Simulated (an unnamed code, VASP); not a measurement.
**One calculation of LiNbO3, two programs**

```
CELL_PARAMETERS angstrom
2.57565 1.48705 4.62180
-2.57565 1.48705 4.62180
0.00000 -2.97410 4.62180
ATOMIC_POSITIONS crystal
Li 0.30210 0.30210 0.30210
Li 0.80210 0.80210 0.80210
Nb 0.01920 0.01920 0.01920
Nb 0.51920 0.51920 0.51920
O 0.13110 0.37830 0.74050
O 0.74050 0.13110 0.37830
O 0.37830 0.74050 0.13110
O 0.24050 0.87830 0.63110
O 0.87830 0.63110 0.24050
O 0.63110 0.24050 0.87830
```

Alike in both runs: task relaxation of cell and atoms; functional r2SCAN; k mesh 4 × 4 × 4; no spin polarisation.

|  | VASP | unnamed code |
| --- | --- | --- |
| version | VASP 6.6.1 | unnamed code |
| potentials or method | VASP PAW PBE potentials, release 64 (Li_sv, Nb_sv, O) | scalar-relativistic, plane waves, PAW |
| plane-wave cutoff (eV) | 600 | 500 |
| occupations | gaussian, width 0.01 eV | fixed |
| valence electrons in the cell | 68 | 68 |

The unnamed code gave:

- gap on the k mesh at the Fermi level, each at its own relaxed structure (eV): 4.04
- relaxed volume (Å³/atom): 10.58
- relaxed length of the cell vector where the two differ most in proportion (Å): 5.497

Task: What did VASP give for the same quantities?

Result: gap on the k mesh at the Fermi level, each at its own relaxed structure (eV): 4.02; relaxed volume (Å³/atom): 10.54; relaxed length of the cell vector where the two differ most in proportion (Å): 5.491.

VASP's potentials were made for PBE, not for r2SCAN.

Noted on VASP's run: the cutoff is under 1.25 times that of the potentials, so the pressure is a little rough.

How long it took:

- unnamed code: 9 s of wall time on 8 threads of an Intel Xeon 6975P-C (Granite Rapids), started by `dft run input.yaml --threads 8 --pin off --max-ram 16384MiB --backend cpu --events-out ev --progress --plain --runs-dir out`.

Each run was timed once on a host shared with other jobs, which can slow it. The unnamed code's time covers its whole relaxation, of 8 steps. The unnamed code was a development build. These times show the scale of the cost.
